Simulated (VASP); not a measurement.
PaH2: relaxation of shape and atoms at fixed volume with PBE

PaH2:

```
Pa H
1.0
    -2.01637    2.01637    2.06245
     2.01637   -2.01637    2.06245
     2.01637    2.01637   -2.06245
Pa H
1 2
Cartesian
  0.0000 0.0000 0.0000
  0.0000 2.0164 1.0312
  2.0164 0.0000 1.0312
```

* Program: VASP 6.6.1
* Task: relaxation of shape and atoms at fixed volume
* Functional: PBE
* Potentials or basis: VASP PAW PBE potentials, release 64 (Pa, H)
* Cutoff: 600 eV
* k mesh: 12 × 12 × 12
* Occupations: gaussian, width 0.05 eV
* Spin: collinear spin
* Starting moments: [0.05, 0.0, 0.0] μB
* Dipole correction: no
* Further INCAR settings: ALGO = Normal; EDIFF = 1e-06; IBRION = 2; EDIFFG = -0.01; NSW = 60; ISIF = 4

| Item | Value |
| --- | --- |
| Energy gained by relaxing | 0.0 meV/atom |
| Ionic steps | 2 |
| Pressure after relaxing | 0.1 GPa |
| Net moment | 0.00 μB per cell |
| Valence electrons inside the program's atomic spheres | Pa 10.70; H 0.57 |

Stress tensor (GPa, compression positive):
```
-0.01  0.00  0.00
 0.00 -0.01  0.00
 0.00  0.00  0.19
```

Final structure:
```xyz
3
Lattice="-2.0157 2.0157 2.0638 2.0157 -2.0157 2.0638 2.0157 2.0157 -2.0638" Properties=species:S:1:pos:R:3 pbc="T T T"
Pa    0.0000    4.0314    0.0000
H     0.0000    2.0157    1.0319
H     2.0157    0.0000    1.0319
```

Levels at points of the mesh, in eV from the Fermi level:
Spin up:
| k point | band 6 | band 7 | band 8 | band 9 | band 10 | band 11 |
| --- | --- | --- | --- | --- | --- | --- |
| (0.00, 0.00, 0.00) | -3.41 | -0.06 | -0.06 | 0.53 | 0.53 | 1.23 |
| (0.50, 0.00, 0.00) | -3.19 | -1.14 | 0.27 | 0.59 | 0.90 | 1.12 |
| (0.50, 0.50, 0.00) | -3.50 | -3.14 | 0.00 | 0.60 | 0.95 | 1.01 |
| (0.50, 0.50, 0.50) | -2.97 | -1.90 | 0.21 | 0.53 | 0.53 | 1.43 |
Spin down:
```
           k point  band 5  band 6  band 7  band 8  band 9  band 10  band 11
(0.00, 0.00, 0.00)   -8.65   -3.41   -0.06   -0.06    0.53     0.53     1.23
(0.50, 0.00, 0.00)   -7.04   -3.19   -1.14    0.27    0.59     0.90     1.12
(0.50, 0.50, 0.00)   -4.98   -3.50   -3.14    0.00    0.60     0.95     1.01
(0.50, 0.50, 0.50)   -7.86   -2.97   -1.90    0.21    0.53     0.53     1.43
```

Run time: 110 s on 1 thread of Intel(R) Xeon(R) 6975P-C (Granite Rapids), on a shared host, peak memory 0.31 GiB.

Caveat: spin-orbit coupling is left out, which moves the levels of the heavy elements.
